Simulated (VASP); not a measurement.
Here is a VASP 6.6.1 calculation.

The input INCAR:

```
SYSTEM = DyY2O
PREC = Accurate
ENCUT = 600
EDIFF = 1E-6
ISMEAR = 0
SIGMA = 0.2
LREAL = .False.
LASPH = .True.
NELM = 200
ALGO = Normal
ISIF = 2
LWAVE = .False.
LCHARG = .False.
GGA = PE
NBANDS = 47
GGA_COMPAT = .False.
LMAXMIX = 6
```

File KPOINTS:

```
Automatic mesh
0
Gamma
  6 4 4
  0 0 0
```

POSCAR

```
DyY2O
1.0
    1.0784530633     -0.0007288033     -3.4261528155
    5.7523145615      2.3797074925     -0.0731926498
    5.7529856992     -7.1398445621     -0.0752466385
Y Dy O
4 2 2
Direct
    0.6533738537      0.5205144583      0.1734877419
    0.6533218936      0.0204940693      0.6736761672
    0.3466393017      0.9793091270      0.3265268437
    0.3466592866      0.4796866535      0.8262595567
    0.0001270727      0.4997315670      0.4999445308
   -0.0001286947      0.0002441960      0.0000600164
   -0.0000062175      0.7498966571      0.2500032972
    0.0000135039      0.2501232718      0.7500418461
```

Potentials or basis: VASP PAW PBE potentials, release 64 (Y_sv, Dy_3, O), 4f in core.

The run is started by

```sh
$ cat potpaw_PBE.64/Y_sv/POTCAR potpaw_PBE.64/Dy_3/POTCAR potpaw_PBE.64/O/POTCAR > POTCAR
$ mpirun -np 1 vasp_std > vasp.out
```

(1) Estimate the pressure.

(2) Estimate the largest force.

(3) What does it give for the band gap on the k mesh?

## Answers

(1) 0.2 GPa.

(2) 0.023 eV/Å.

(3) zero (bands 37 and 38 overlap by 0.72 eV).

Caveat: spin-orbit coupling is left out, which moves the levels of the heavy elements; the 4f electrons are frozen in the core, so they carry no moment and show no levels; the run has no spin polarisation.

Time and hardware: the PBE single point behind this (8 atoms in its input) needed 9.7 min of wall time on one MPI rank of AMD EPYC 9R14 (Zen 4). The host was shared with other jobs.
